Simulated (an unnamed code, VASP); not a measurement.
# Al2O3 in VASP and in the unnamed code

INCAR

```
SYSTEM = Al2O3
PREC     = Accurate       ! precision mode
ENCUT    = 600            ! plane-wave cutoff, eV
EDIFF    = 1E-6           ! SCF threshold, eV
ISMEAR   = 0              ! smearing method
SIGMA    = 0.02           ! smearing width, eV
LREAL    = .False.        ! projectors in reciprocal space
LASPH    = .True.         ! aspherical terms in the spheres
NELM     = 80             ! most SCF steps
ALGO     = Normal         ! electronic algorithm
ISIF     = 3              ! what is computed and relaxed
LWAVE    = .False.        ! write WAVECAR
LCHARG   = .False.        ! write CHGCAR
IBRION   = 2              ! ionic algorithm
NSW      = 100            ! ionic steps
EDIFFG   = -0.002         ! ionic threshold
```

Contents of KPOINTS:

```
Automatic mesh
0
Gamma
  6 6 6
  0 0 0
```

File POSCAR:

```
Al2O3
1.0
    2.3790760000      1.3735601700      4.3299000000
   -2.3790760000      1.3735601700      4.3299000000
    0.0000000000     -2.7471203400      4.3299000000
Al O
4 6
Direct
    0.3522900000      0.3522900000      0.3522900000
    0.1477100000      0.1477100000      0.1477100000
    0.6477100000      0.6477100000      0.6477100000
    0.8522900000      0.8522900000      0.8522900000
    0.5562100000      0.9437900000      0.2500000000
    0.2500000000      0.5562100000      0.9437900000
    0.9437900000      0.2500000000      0.5562100000
    0.4437900000      0.0562100000      0.7500000000
    0.7500000000      0.4437900000      0.0562100000
    0.0562100000      0.7500000000      0.4437900000
```

Input for the unnamed code:

```yaml
crystal:
  lattice:
    - [2.379076, 1.37356017, 4.3299]
    - [-2.379076, 1.37356017, 4.3299]
    - [0.0, -2.74712034, 4.3299]
  atoms:
    - { symbol: Al, position: [0.35229, 0.35229, 0.35229] }
    - { symbol: Al, position: [0.14771, 0.14771, 0.14771] }
    - { symbol: Al, position: [0.64771, 0.64771, 0.64771] }
    - { symbol: Al, position: [0.85229, 0.85229, 0.85229] }
    - { symbol: O, position: [0.55621, 0.94379, 0.25] }
    - { symbol: O, position: [0.25, 0.55621, 0.94379] }
    - { symbol: O, position: [0.94379, 0.25, 0.55621] }
    - { symbol: O, position: [0.44379, 0.05621, 0.75] }
    - { symbol: O, position: [0.75, 0.44379, 0.05621] }
    - { symbol: O, position: [0.05621, 0.75, 0.44379] }
basis:
  ecutwfc: 600.0
kpoints:
  mp_grid: { grid: [6, 6, 6] }
hamiltonian:
  xc: lda
  pseudopotentials: { kind: paw, paw: { folder: soft_1 } }
scf:
  occupations: { method: gaussian, width: 0.02 }
output:
  forces: true
  stress: true
  eigenvalues: true
  write_density: true
  write_potential: true
  elf: true
  volumetric_format: npy
relax:
  adjacent_minimum: "off"
  f_tol: 0.002
  max_steps: 80
  cell: { stress_tol: 0.02 }
```

Alike in both runs: task relaxation of cell and atoms; functional LDA; k mesh 6 × 6 × 6; occupations gaussian, width 0.02 eV; no spin polarisation.

|  | VASP | unnamed code |
| --- | --- | --- |
| version | VASP 6.6.1 | unnamed code |
| potentials or method | VASP PAW LDA potentials, release 64 (Al, O), cutoff 600 eV | scalar-relativistic, plane waves, PAW |
| valence electrons in the cell | 48 | 48 |

|  | VASP | unnamed code | unnamed code less VASP |
| --- | --- | --- | --- |
| gap on the k mesh at the Fermi level, each at its own relaxed structure (eV) | 6.42 | 6.44 | +0.021 |
| relaxed volume (Å³/atom) | 8.34 | 8.32 | -0.017 |
| relaxed cell length with the largest relative difference (Å) | 5.093 | 5.091 | -0.0026 |

LDA's correlation is that of Perdew and Zunger in VASP and of Perdew and Wang (1992) in the unnamed code.

Time and hardware:

- unnamed code: 7 s of wall time on 8 threads of an Intel Xeon Platinum 8259CL (Skylake/Cascade Lake), started by `dft run input.yaml --threads 8 --pin off --max-ram 22528MiB --backend cpu --events-out ev --progress --plain --runs-dir out`.

Each run was timed once on a shared host, so it is rough. The unnamed code's time covers its whole relaxation, of 6 steps. The unnamed code was a development build. These times show the scale of the cost.
